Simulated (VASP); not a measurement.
# Be3CdS4 (P3m1) in VASP: a series of runs, part 2 of 2

VASP 6.6.1. Earlier steps stand in the parts before.

## 3. Relaxation of cell and atoms, PBE

This run uses another cell than the first one, of 16.65 Å³/atom.

Contents of INCAR:

```
SYSTEM = Be3CdS4
ALGO = Normal
EDIFF = 1E-7
EDIFFG = -0.08
ENCUT = 600
GGA = PE
GGA_COMPAT = .False.
IBRION = 2
ISIF = 3
ISMEAR = 0
LASPH = .True.
LCHARG = .False.
LREAL = .False.
LWAVE = .False.
NELM = 120
NELMIN = 4
NSW = 36
PREC = Accurate
SIGMA = 0.15
```

Contents of KPOINTS:

```
k-points
0
Gamma
  4 4 1
  0 0 0
```

Contents of POSCAR:

```
Be3CdS4
1.0
    3.6100000000      0.0000000000      0.0000000000
   -1.8050000000      3.1263517100      0.0000000000
    0.0000000000      0.0000000000     11.8000000000
Be Cd S
3 1 4
Direct
    0.6666666700      0.3333333300      0.7500000000
    0.3333333300      0.6666666700      0.5100000000
    0.6666666700      0.3333333300      0.2700000000
    0.3333333300      0.6666666700      0.0000000000
    0.6666666700      0.3333333300      0.9300000000
    0.3333333300      0.6666666700      0.6900000000
    0.6666666700      0.3333333300      0.4500000000
    0.3333333300      0.6666666700      0.2100000000
```

Potentials or basis: VASP PAW PBE potentials, release 64 (Be, Cd, S).

Started as:

```
$ cat potpaw_PBE.64/Be/POTCAR potpaw_PBE.64/Cd/POTCAR potpaw_PBE.64/S/POTCAR > POTCAR
$ mpirun -np 1 vasp_std > vasp.out
```

OUTCAR:

```text
SYSTEM = Be3CdS4
   EDIFF = 1E-7
   EDIFFG = -0.08
   ENCUT = 600
   GGA = PE
   IBRION = 2
   ISIF = 3
   ISMEAR = 0
   LASPH = .True.
   LREAL = .False.
   NELM = 120
   NELMIN = 4
   NSW = 36
   PREC = Accurate

 ion  position               nearest neighbor table
   1  0.667  0.333  0.750-   5 2.12   6 2.20   6 2.20   6 2.20
   2  0.333  0.667  0.510-   6 2.12   7 2.20   7 2.20   7 2.20
   3  0.667  0.333  0.270-   7 2.12   8 2.20   8 2.20   8 2.20
   4  0.333  0.667  0.000-   5 2.24   5 2.24   5 2.24   8 2.48
   5  0.667  0.333  0.930-   1 2.12   4 2.24   4 2.24   4 2.24
   6  0.333  0.667  0.690-   2 2.12   1 2.20   1 2.20   1 2.20
   7  0.667  0.333  0.450-   3 2.12   2 2.20   2 2.20   2 2.20
   8  0.333  0.667  0.210-   3 2.20   3 2.20   3 2.20   4 2.48

  LATTYP: Found a hexagonal cell.
 ALAT       =     3.6100000000
 C/A-ratio  =     3.2686980609

  Lattice vectors:

 A1 = (   3.6100000000,   0.0000000000,   0.0000000000)
 A2 = (  -1.8050000000,   3.1263517100,   0.0000000000)
 A3 = (   0.0000000000,   0.0000000000,  11.8000000000)

Analysis of symmetry for initial positions (statically):
=====================================================================
 Subroutine PRICEL returns:
 Original cell was already a primitive cell.

 Routine SETGRP: Setting up the symmetry group for a
 hexagonal supercell.

 Subroutine GETGRP returns: Found  6 space group operations
 (whereof  6 operations were pure point group operations)
 out of a pool of 24 trial point group operations.

The static configuration has the point symmetry C_3v.

Analysis of symmetry for dynamics (positions and initial velocities):
=====================================================================
 Subroutine PRICEL returns:
 Original cell was already a primitive cell.

 Routine SETGRP: Setting up the symmetry group for a
 hexagonal supercell.

 Subroutine GETGRP returns: Found  6 space group operations
 (whereof  6 operations were pure point group operations)
 out of a pool of 24 trial point group operations.

The dynamic configuration has the point symmetry C_3v.

[... 105 lines left out ...]
   EFERMI_NEDOS =   21; number of points for ismear=-14 and -15
   IALGO  =     38    algorithm
   IMIX   =      4    mixing-type and parameters
     AMIX     =   0.40;   BMIX     =  1.00
     AMIX_MAG =   1.60;   BMIX_MAG =  1.00
  volume/ion in A,a.u.               =      16.65       112.34
  Fermi-wavevector in a.u.,A,eV,Ry     =   1.114335  2.105787 16.894917  1.241741
  Thomas-Fermi vector in A             =   2.250928
   LORBIT       =      0    0 simple, 1 ext, 2 COOP (PROOUT), +10 PAW based schemes
   GGA     = PE    functional components
   LHFCALC =     F    Hartree Fock is set to
   AEXX    =    0.0000 exact exchange contribution
   IVDW    =     0    specifies the selected vdW correction
   LEPSILON=     F    determine dielectric tensor
   LRPA    =     F    only Hartree local field effects (RPA)
 conjugate gradient relaxation of ions
 non-spin polarized calculation
 Gauss-broadening in eV      SIGMA  =   0.15
  energy-cutoff  :      600.00
  volume of cell :      133.18
 maximum number of plane-waves:      4467
 NGX is ok and might be reduce to    30

--------------------------------------- Ionic step        1  -------------------------------------------

 number of electron      42.0000000 magnetization

 Free energy of the ion-electron system (eV)
  ---------------------------------------------------
  ext. energy  EPLUGINS =         0.00000000
  ---------------------------------------------------
  free energy    TOTEN  =       -34.16868630 eV

  energy without entropy =      -34.16868630  energy(sigma->0) =      -34.16868630

 E-fermi :   4.5825     XC(G=0):  -9.6174

 val. band max:        3.9266369401   @ k =   0.0000   0.0000   0.0000
 cond. band min:       7.0999423455   @ k =   0.5000   0.0000   0.0000
 fundamental gap:      3.1733054053
 Fermi energy:         4.5824669461

 k-point     1 :       0.0000    0.0000    0.0000
  band No.  band energies     occupation
      1     -10.3755      2.00000
      2      -9.6037      2.00000
      3      -9.2232      2.00000
      4      -8.6075      2.00000
      5      -5.2658      2.00000
      6      -5.2658      2.00000
[... 224 lines left out ...]
  FREE ENERGIE OF THE ION-ELECTRON SYSTEM (eV)
  ---------------------------------------------------
  free  energy   TOTEN  =       -34.8015980979 eV

  energy  without entropy=      -34.8015980979  energy(sigma->0) =      -34.80159810

[... ionic steps 4 to 8 ...]

--------------------------------------- Ionic step        9  -------------------------------------------

 number of electron      42.0000004 magnetization

------------------------ aborting loop because EDIFF is reached ----------------------------------------
[... 79 lines left out ...]
--------------------------------------- Ionic step       11  -------------------------------------------

 number of electron      42.0000002 magnetization

 Free energy of the ion-electron system (eV)
  ---------------------------------------------------
  ext. energy  EPLUGINS =         0.00000000
  ---------------------------------------------------
  free energy    TOTEN  =       -35.12937651 eV

  energy without entropy =      -35.12937651  energy(sigma->0) =      -35.12937651

 E-fermi :   4.7255     XC(G=0):  -9.5393

 val. band max:        4.0256293955   @ k =   0.0000   0.0000   0.0000
 cond. band min:       5.9629500755   @ k =   0.0000   0.0000   0.0000
 fundamental gap:      1.9373206799
 Fermi energy:         4.7255292463

 k-point     1 :       0.0000    0.0000    0.0000
  band No.  band energies     occupation
      1     -10.2167      2.00000
      2      -9.6868      2.00000
      3      -9.3028      2.00000
      4      -8.6777      2.00000
      5      -4.5166      2.00000
      6      -4.4831      2.00000
[... 140 lines left out ...]
  FREE ENERGIE OF THE ION-ELECTRON SYSTEM (eV)
  ---------------------------------------------------
  free  energy   TOTEN  =       -35.1293765119 eV

  energy  without entropy=      -35.1293765119  energy(sigma->0) =      -35.12937651

 reached required accuracy - stopping structural energy minimisation
```

CONTCAR:

```text
Be3CdS4
   1.00000000000000
     3.5993342134035320    0.0000000000000000    0.0000000000000000
    -1.7996671067017660    3.1171148678159089    0.0000000000000000
    -0.0000000000000000    0.0000000000000000   12.1708162158031037
  Be              Cd              S
     3     1     4
Direct
     0.6666666699999979    0.3333333300000021    0.7372807164316866
     0.3333333300000021    0.6666666699999979    0.5093428673886853
     0.6666666699999979    0.3333333300000021    0.2792932196797404
     0.3333333300000021    0.6666666699999979    0.0178063656914825
     0.6666666699999979    0.3333333300000021    0.9080347548594315
     0.3333333300000021    0.6666666699999979    0.6818580008176586
     0.6666666699999979    0.3333333300000021    0.4524731879563788
     0.3333333300000021    0.6666666699999979    0.2239108871749390

  0.00000000E+00  0.00000000E+00  0.00000000E+00
  0.00000000E+00  0.00000000E+00  0.00000000E+00
  0.00000000E+00  0.00000000E+00  0.00000000E+00
  0.00000000E+00  0.00000000E+00  0.00000000E+00
  0.00000000E+00  0.00000000E+00  0.00000000E+00
  0.00000000E+00  0.00000000E+00  0.00000000E+00
  0.00000000E+00  0.00000000E+00  0.00000000E+00
  0.00000000E+00  0.00000000E+00  0.00000000E+00
```

Run time: 2.5 min. Hardware: 1 thread of Intel Xeon 8481C, shared host; peak memory 0.3 GiB.

Results:

| Quantity | Value |
| --- | --- |
| Free energy | -35.1294 eV |
| Relaxed volume | 17.07 Å³/atom |
| Relaxed cell | a = 3.599 Å, b = 3.599 Å, c = 12.171 Å, α = 90.00°, β = 90.00°, γ = 120.00° |
| Space group after relaxing (to 0.1 Å) | P3m1 (No. 156) |
| Energy gained by relaxing | 120.1 meV/atom |
| Ionic steps | 11 |
| Pressure after relaxing | -0.1 GPa |
| Largest force after relaxing | 0.056 eV/Å |
| Band gap on the k mesh | 1.94 eV |

Forces in eV/Å, atoms in the order of the input:
```
Be   0.000  0.000 -0.040
Be   0.000  0.000 -0.010
Be   0.000  0.000  0.026
Cd   0.000  0.000 -0.031
S    0.000  0.000 -0.012
S    0.000  0.000  0.012
S    0.000  0.000 -0.002
S    0.000  0.000  0.056
```

Step by step:
| step | energy change (eV) | largest force (eV/Å) | pressure (GPa) | volume (Å³) |
| --- | --- | --- | --- | --- |
| 1 | 0.0000 | 3.7037 | 6.57 | 133.18 |
| 2 | -0.5864 | 1.0141 | -3.63 | 146.75 |
| 3 | -0.6329 | 0.8473 | -1.96 | 143.68 |
| 4 | -0.7969 | 0.6581 | -1.44 | 141.11 |
| 5 | -0.8938 | 0.5925 | -0.54 | 137.63 |
| 6 | -0.8947 | 0.6134 | -0.42 | 137.24 |
| 7 | -0.9402 | 0.2984 | 0.65 | 135.44 |
| 8 | -0.9413 | 0.2644 | 0.86 | 135.13 |
| 9 | -0.9570 | 0.1865 | -0.16 | 136.72 |
| 10 | -0.9570 | 0.1901 | -0.18 | 136.75 |
| 11 | -0.9607 | 0.0563 | -0.09 | 136.55 |

Final structure:
```cif
data_structure
_symmetry_space_group_name_H-M 'P 1'
_symmetry_Int_Tables_number 1
_cell_length_a 3.5993
_cell_length_b 3.5993
_cell_length_c 12.1708
_cell_angle_alpha 90.000
_cell_angle_beta 90.000
_cell_angle_gamma 120.000
_cell_volume 136.55
loop_
_atom_site_label
_atom_site_type_symbol
_atom_site_fract_x
_atom_site_fract_y
_atom_site_fract_z
_atom_site_occupancy
Be1 Be 0.66667 0.33333 0.73728 1
Be2 Be 0.33333 0.66667 0.50934 1
Be3 Be 0.66667 0.33333 0.27929 1
Cd1 Cd 0.33333 0.66667 0.01781 1
S1 S 0.66667 0.33333 0.90803 1
S2 S 0.33333 0.66667 0.68186 1
S3 S 0.66667 0.33333 0.45247 1
S4 S 0.33333 0.66667 0.22391 1
```

Levels at points of the mesh, in eV from the valence-band top:
| k point | band 17 | band 18 | band 19 | band 20 | band 21 | band 22 | band 23 | band 24 | band 25 | band 26 |
| --- | --- | --- | --- | --- | --- | --- | --- | --- | --- | --- |
| (0.00, 0.00, 0.00) | -1.42 | -1.42 | -1.28 | 0.00 | 0.00 | 1.94 | 3.33 | 3.75 | 4.16 | 4.29 |
| (0.50, 0.00, 0.00) | -3.02 | -2.84 | -2.59 | -2.43 | -0.90 | 2.52 | 2.74 | 3.22 | 3.70 | 4.11 |

Caveat: the k points lie up to 0.52 Å⁻¹ apart in the final cell; the relaxation stopped at a loose force limit of 0.08 eV/Å, so its end isn't a converged minimum.
